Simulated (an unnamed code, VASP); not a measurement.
One calculation of Cr, two programs

```
Cr
1.0
    -1.42389    1.42389    1.42389
     1.42389   -1.42389    1.42389
     1.42389    1.42389   -1.42389
Cr
1
Direct
  0.00000 0.00000 0.00000
```

Alike in both runs: functional PBE; k mesh 20 × 20 × 20; occupations gaussian, width 0.1 eV; no spin polarisation.

The unnamed code relaxed the structure, and its values are those at the end. VASP's run is a single point on that final structure, the one shown.

|  | VASP | unnamed code |
| --- | --- | --- |
| version | VASP 6.6.1 | unnamed code |
| potentials or method | VASP PAW PBE potentials, release 64 (Cr_sv) | scalar-relativistic, plane waves, PAW |
| plane-wave cutoff (eV) | 700 | 420 |
| valence electrons in the cell | 14 | 14 |

```tsv
	VASP	unnamed code	unnamed code less VASP
gap on the k mesh at the Fermi level (eV)	none	none	-
pressure (GPa)	-1.1	0.0	+1.15
```

A gap of «none» marks a metal or a gap that the smearing closes. With one functional, cell and mesh, what is left measures potentials, basis and numerics.

Time and hardware:

|  | unnamed code | VASP |
| --- | --- | --- |
| wall time | 1.4 s | not given |
| run on | 8 threads | 1 core |
| processor | Intel Xeon Platinum 8375C (Ice Lake) | Intel Xeon Platinum 8259CL (Skylake/Cascade Lake) |
| launch command | `dft run input.yaml --threads 8 --pin off --max-ram 24576MiB --backend cpu --events-out ev --progress --plain --runs-dir out` | `mpirun -np 1 vasp_std > vasp.out` |

Each run was timed once on a host shared with other jobs, which can slow it. The unnamed code's time covers its whole relaxation, of 4 steps. The unnamed code was a development build. These times show the scale of the cost.
